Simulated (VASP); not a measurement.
Wanted: the native input for a VASP 6.6.1 run.

```yaml
Task: single point
Functional: r2SCAN
Potentials_or_basis: VASP PAW PBE potentials, release 64 (B_h, N_h)
Cutoff: 1460 eV
k_mesh: 12 × 12 × 12
Occupations: gaussian, width 0.05 eV
Spin: no spin polarisation
Dipole_correction: no
Further_INCAR_settings: ALGO = Normal; EDIFF = 1e-06; NBANDS = 11
```

Crystal: BN.

```
B N
1.0
     0.00000    1.80481    1.73262
     1.80481    0.00000    1.73262
     1.80481    1.80481    0.00000
B N
1 1
Direct
  0.00000 0.00000 0.00000
  0.75000 0.75000 0.75000
```

This cell differs from its parent crystal: strain +0.000 along x and y, -0.040 along z.

These files were run (other wordings do the same):

POSCAR

```
BN
1.0
    0.0000000000      1.8048137551      1.7326212049
    1.8048137551      0.0000000000      1.7326212049
    1.8048137551      1.8048137551      0.0000000000
B N
1 1
Direct
    0.0000000000      0.0000000000      0.0000000000
    0.7500000000      0.7500000000      0.7500000000
```

INCAR.step1

```
PREC = Accurate
ENCUT = 1460
ISMEAR = 0
SIGMA = 0.05
LREAL = F
LASPH = T
NELM = 120
NBANDS = 11
GGA = PE
ALGO = Normal
EDIFF = 1E-5
LWAVE = T
LCHARG = F
GGA_COMPAT = F
```

INCAR.step2

```
PREC = Accurate
ENCUT = 1460
EDIFF = 1E-6
ISMEAR = 0
SIGMA = 0.05
LREAL = F
LASPH = T
NELM = 120
ALGO = Normal
ISIF = 2
LWAVE = F
LCHARG = T
METAGGA = R2SCAN
LMIXTAU = T
LELF = T
LVHAR = T
NBANDS = 11
ISTART = 1
GGA_COMPAT = F
```

KPOINTS

```
Automatic mesh
0
Gamma
  12 12 12
```

Potentials or basis: VASP PAW PBE potentials, release 64 (B_h, N_h).

The run is started by

```bash
$ cat potpaw_PBE.64/B_h/POTCAR potpaw_PBE.64/N_h/POTCAR > POTCAR
$ cp INCAR.step1 INCAR
$ mpirun -np 1 vasp_std > vasp.out
$ cp INCAR.step2 INCAR
$ mpirun -np 1 vasp_std > vasp.out
```

It gave:

```
Pressure               : 16.7 GPa
Band gap on the k mesh : 4.30 eV (least direct gap 9.33 eV)
```

Caveat: the cell differs from its parent crystal (strain +0.000 along x and y, -0.040 along z); the stress differs along the axes, from 8 to 34 GPa; the PAW data sets were made with another functional, which shifts forces and pressure a little.

Run time: 3 min on 1 thread of Intel(R) Xeon(R) Platinum 8259CL CPU @ 2.50GHz (Skylake/Cascade Lake) (shared host), peak memory 0.24 GiB.
